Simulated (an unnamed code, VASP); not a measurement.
**ZrRe in VASP and in the unnamed code**

```
CELL_PARAMETERS angstrom
1.39079 0.80297 4.42993
-1.39079 0.80297 4.42993
0.00000 -1.60595 4.42993
ATOMIC_POSITIONS crystal
Zr 0.00000 0.00000 0.00000
Re 0.50000 0.50000 0.50000
```

Alike in both runs: task relaxation of cell and atoms; functional PBE; k mesh 6 × 6 × 6; occupations gaussian, width 0.1 eV; no spin polarisation.

|  | VASP | unnamed code |
| --- | --- | --- |
| version | VASP 6.6.1 | unnamed code |
| potentials or method | VASP PAW PBE potentials, release 64 (Zr_sv, Re) | scalar-relativistic, plane waves, PAW |
| plane-wave cutoff (eV) | 600 | 420 |
| valence electrons in the cell | 19 | 27 |

```tsv
	VASP	unnamed code	unnamed code less VASP
gap on the k mesh at the Fermi level, each at its own relaxed structure (eV)	none	none	-
relaxed volume (Å³/atom)	18.31	18.32	+0.003
relaxed length of the cell vector where the two differ most in proportion (Å)	4.649	4.647	-0.0020
```

A gap of «none» marks a metal or a gap that the smearing closes. VASP's potentials hold 19 valence electrons a cell and the unnamed code's 27, so a difference there can come from the potentials and not from the codes.

The k mesh is coarse, so the values compare programs but aren't converged. Spin-orbit coupling is off throughout. Noted on VASP's run: the volume moved by over 15 %.

Cost of the runs:

- unnamed code: 7 s of wall time on 1 thread of an Intel Xeon 6975P-C (Granite Rapids), started by `dft run input.yaml --threads 1 --pin off --max-ram 2560MiB --backend cpu --events-out ev --progress --plain --runs-dir out`.

Each time is that of a single run on a shared host, so it is rough. The unnamed code's time covers its whole relaxation, of 10 steps. The unnamed code was a development build.
